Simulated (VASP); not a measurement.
# Mo (Im-3m) in VASP: elastic constants with PBE

Aim: the elastic constants of Mo with PBE.

Everything below comes from runs of VASP 6.6.1. Logs are shortened: lines on timing, memory, paths and dates and some standing lists are left out, and cuts for length are marked.

## (1) The cell of the first run

It takes space group Im-3m (No. 229, cubic). The conventional cell has a = 3.025 Å, b = 3.025 Å, c = 3.025 Å, α = 90.00°, β = 90.00°, γ = 90.00°. Within 3.5 Å of Mo (site symmetry m-3m) lie 14 Mo at 2.62 to 3.03 Å.

## (2) Elastic constants, PBE

INCAR reads:

```
SYSTEM = Mo
PREC = Accurate
ENCUT = 500
EDIFF = 1E-8
ISMEAR = -1
SIGMA = 0.15
LREAL = .FALSE.
LASPH = .TRUE.
NELM = 120
ALGO = Normal
ISIF = 3
LWAVE = .FALSE.
LCHARG = .TRUE.
GGA = PE
NBANDS = 13
IBRION = 6
NFREE = 2
POTIM = 0.015
NSW = 1
GGA_COMPAT = .FALSE.
```

KPOINTS reads:

```
regular mesh
0
G
  20 20 20
  0 0 0
```

POSCAR reads:

```
Mo
1.0
   -1.5125439150      1.5125439150      1.5125439150
    1.5125439150     -1.5125439150      1.5125439150
    1.5125439150      1.5125439150     -1.5125439150
Mo
1
Direct
    0.0000000000      0.0000000000      0.0000000000
```

Potentials or basis: VASP PAW PBE potentials, release 64 (Mo_sv).

Launch:

```bash
$ cat potpaw_PBE.64/Mo_sv/POTCAR > POTCAR
$ mpirun -np 1 vasp_std > vasp.out
```

OUTCAR:

```text
SYSTEM = Mo
   PREC = Accurate
   ENCUT = 500
   EDIFF = 1E-8
   ISMEAR = -1
   LREAL = .FALSE.
   LASPH = .TRUE.
   NELM = 120
   ISIF = 3
   GGA = PE
   IBRION = 6
   NFREE = 2
   POTIM = 0.015
   NSW = 1

 ion  position               nearest neighbor table
   1  0.000  0.000  0.000-

  LATTYP: Found a body centered cubic cell.
 ALAT       =     3.0250878300

  Lattice vectors:

 A1 = (  -1.5125439150,   1.5125439150,   1.5125439150)
 A2 = (   1.5125439150,  -1.5125439150,   1.5125439150)
 A3 = (   1.5125439150,   1.5125439150,  -1.5125439150)

Analysis of symmetry for initial positions (statically):
=====================================================================
 Subroutine PRICEL returns:
 Original cell was already a primitive cell.

 Routine SETGRP: Setting up the symmetry group for a
 body centered cubic supercell.

 Subroutine GETGRP returns: Found 48 space group operations
 (whereof 48 operations were pure point group operations)
 out of a pool of 48 trial point group operations.

The static configuration has the point symmetry O_h .

Analysis of symmetry for dynamics (positions and initial velocities):
=====================================================================
 Subroutine PRICEL returns:
 Original cell was already a primitive cell.

 Routine SETGRP: Setting up the symmetry group for a
 body centered cubic supercell.

 Subroutine GETGRP returns: Found 48 space group operations
 (whereof 48 operations were pure point group operations)
 out of a pool of 48 trial point group operations.

The dynamic configuration has the point symmetry O_h .

 Subroutine INISYM returns: Found 48 space group operations
 (whereof 48 operations are pure point group operations),
 and found     1 'primitive' translations

----------------------------------------------------------------------------------------

[... 341 lines left out ...]
      8      13.0319      1.99997
      9      16.5347      0.00001
     10      16.5347      0.00001
     11      29.6330      0.00000
     12      29.6330      0.00000
     13      29.6330      0.00000
[... 354 lines left out ...]
  band No.  band energies     occupation
      1     -46.3853      2.00000
      2     -20.9915      2.00000
      3     -20.0525      2.00000
      4     -19.6879      2.00000
      5       9.5171      2.00000
      6      11.3855      2.00000
      7      12.9236      1.99998
      8      15.8168      0.00101
      9      17.1798      0.00000
     10      17.7355      0.00000
     11      29.6013      0.00000
     12      31.4553      0.00000
     13      35.2044      0.00000

 [... further k-points ...]

------------------------ aborting loop because EDIFF is reached ----------------------------------------

  FORCE on cell =-STRESS in cart. coord.  units (eV):
  Direction    XX          YY          ZZ          XY          YZ          ZX
  --------------------------------------------------------------------------------------
  -------------------------------------------------------------------------------------
  Total        3.9651473      3.9651473      3.9651473     -0.0000000     -0.0000000     -0.0000000
  in kB      458.9717312    458.9717312    458.9717312     -0.0000000     -0.0000000     -0.0000000
  external PRESSURE =     458.9717312 kB  Pullay stress =       0.0000000 kB
[... 16 lines left out ...]
  FREE ENERGIE OF THE ION-ELECTRON SYSTEM (eV)
  ---------------------------------------------------
  free  energy   TOTEN  =       -10.7055917779 eV

  energy  without entropy=      -10.6603419692  energy(sigma->0) =      -10.68296687

 INTERNAL STRAIN TENSORS FROM STRAINED CELLS
 ============================================

 INTERNAL STRAIN TENSOR FOR ION    1 for displacements in x,y,z  (eV/Angst):
          X           Y           Z          XY          YZ          ZX
  --------------------------------------------------------------------------------
  x     0.00000     0.00000    -0.00000    -0.00000    -0.00000     0.00000
  y    -0.00000    -0.00000    -0.00000     0.00000    -0.00000     0.00000
  z     0.00000     0.00000    -0.00000    -0.00000     0.00000    -0.00000

 INTERNAL STRAIN TENSORS FROM DISPLACED ATOMS
 ============================================

 INTERNAL STRAIN TENSOR FOR ION    1 for displacements in x,y,z  (eV/Angst):
          X           Y           Z          XY          YZ          ZX
  --------------------------------------------------------------------------------
  x     0.00000     0.00000     0.00000     0.00000     0.00000     0.00000
  y     0.00000     0.00000     0.00000     0.00000     0.00000     0.00000
  z     0.00000     0.00000     0.00000     0.00000     0.00000     0.00000

 Eigenvectors and eigenvalues of the dynamical matrix
 ----------------------------------------------------

   1 f/i=    0.000000 THz     0.000000 2PiTHz    0.000000 cm-1     0.000000 meV
             X         Y         Z           dx          dy          dz
      0.000000  0.000000  0.000000     0.724999    0.688749    0.000000

   2 f/i=    0.000000 THz     0.000000 2PiTHz    0.000000 cm-1     0.000000 meV
             X         Y         Z           dx          dy          dz
      0.000000  0.000000  0.000000     0.688749   -0.724999    0.000000

   3 f/i=    0.000000 THz     0.000000 2PiTHz    0.000000 cm-1     0.000000 meV
             X         Y         Z           dx          dy          dz
      0.000000  0.000000  0.000000     0.000000    0.000000    1.000000

--------------------------------------------------------------------------------------------------------

 ELASTIC MODULI CONTR FROM IONIC RELAXATION (kBar)
 Direction    XX          YY          ZZ          XY          YZ          ZX
 --------------------------------------------------------------------------------
 XX           0.0000      0.0000      0.0000      0.0000      0.0000      0.0000
 YY           0.0000      0.0000      0.0000      0.0000      0.0000      0.0000
 ZZ           0.0000      0.0000      0.0000      0.0000      0.0000      0.0000
 XY           0.0000      0.0000      0.0000      0.0000      0.0000      0.0000
 YZ           0.0000      0.0000      0.0000      0.0000      0.0000      0.0000
 ZX           0.0000      0.0000      0.0000      0.0000      0.0000      0.0000
 --------------------------------------------------------------------------------

 TOTAL ELASTIC MODULI (kBar)
 Direction    XX          YY          ZZ          XY          YZ          ZX
 --------------------------------------------------------------------------------
 XX        6528.7452   2579.5907   2579.5907     -0.0000     -0.0000     -0.0000
 YY        2579.5907   6528.7452   2579.5907     -0.0000     -0.0000      0.0000
 ZZ        2579.5907   2579.5907   6528.7452     -0.0000     -0.0000      0.0000
 XY          -0.0000     -0.0000     -0.0000   1558.2939      0.0000      0.0000
 YZ          -0.0000     -0.0000     -0.0000      0.0000   1558.2939      0.0000
 ZX          -0.0000      0.0000      0.0000      0.0000      0.0000   1558.2939
 --------------------------------------------------------------------------------
```

OSZICAR:

```text
N       E                     dE             d eps       ncg     rms          rms(c)
DAV:   1     0.912213626088E+02    0.91221E+02   -0.79544E+03  6690   0.109E+03
DAV:   2    -0.101433604588E+02   -0.10136E+03   -0.97690E+02  7651   0.312E+02
DAV:   3    -0.112469664685E+02   -0.11036E+01   -0.11014E+01  7486   0.323E+01
[... 164 lines left out ...]
DAV:   3    -0.107055811848E+02    0.43615E-03   -0.14499E-03  7506   0.538E-01    0.198E-02
DAV:   4    -0.107055886441E+02   -0.74593E-05   -0.73593E-05  7156   0.959E-02    0.107E-02
DAV:   5    -0.107055910906E+02   -0.24465E-05   -0.17738E-06  7506   0.189E-02    0.294E-03
DAV:   6    -0.107055915982E+02   -0.50761E-06   -0.17180E-07  6981   0.552E-03    0.146E-03
DAV:   7    -0.107055917811E+02   -0.18292E-06   -0.17045E-08  6332   0.172E-03    0.327E-05
DAV:   8    -0.107055917779E+02    0.32492E-08   -0.20534E-10  3493   0.168E-04
  15 F= -.10705592E+02 E0= -.10682967E+02  d E =-.452498E-01
```

It took 19 min on 1 thread of Intel Xeon Platinum 8488C (Sapphire Rapids), shared host; peak memory 0.68 GiB.

Results:

* Elastic constants C11, C12, C44: 699, 304, 156 GPa
* Voigt bulk modulus: 435 GPa

Elastic tensor in Voigt notation (GPa, in the Cartesian axes of the cell as first typed):
```
699 304 304   0   0   0
304 699 304   0   0   0
304 304 699   0   0   0
  0   0   0 156   0   0
  0   0   0   0 156   0
  0   0   0   0   0 156
```

Clamped-ion elastic tensor (GPa):
```
699 304 304   0   0   0
304 699 304   0   0   0
304 304 699   0   0   0
  0   0   0 156   0   0
  0   0   0   0 156   0
  0   0   0   0   0 156
```

Note on the elastic constants: the cell is under a pressure of 45.9 GPa, the mean of the first three numbers on OUTCAR's first "in kB" line. That line isn't among those quoted here. By the convention of its IBRION = 6 tables, VASP leaves the pressure out of the nine constants of the upper-left block (C11, C12, …, C33). The slopes of stress against strain, which give the moduli and decide stability, include it. So 45.9 GPa was added to those nine, and the others, such as C44, are unchanged. That makes C11 699 GPa in place of 653, and the Voigt bulk modulus 435 GPa in place of 390. The table in the OUTCAR excerpt is as VASP printed it.

Caveat: the cell is under stress, which shifts elastic constants.
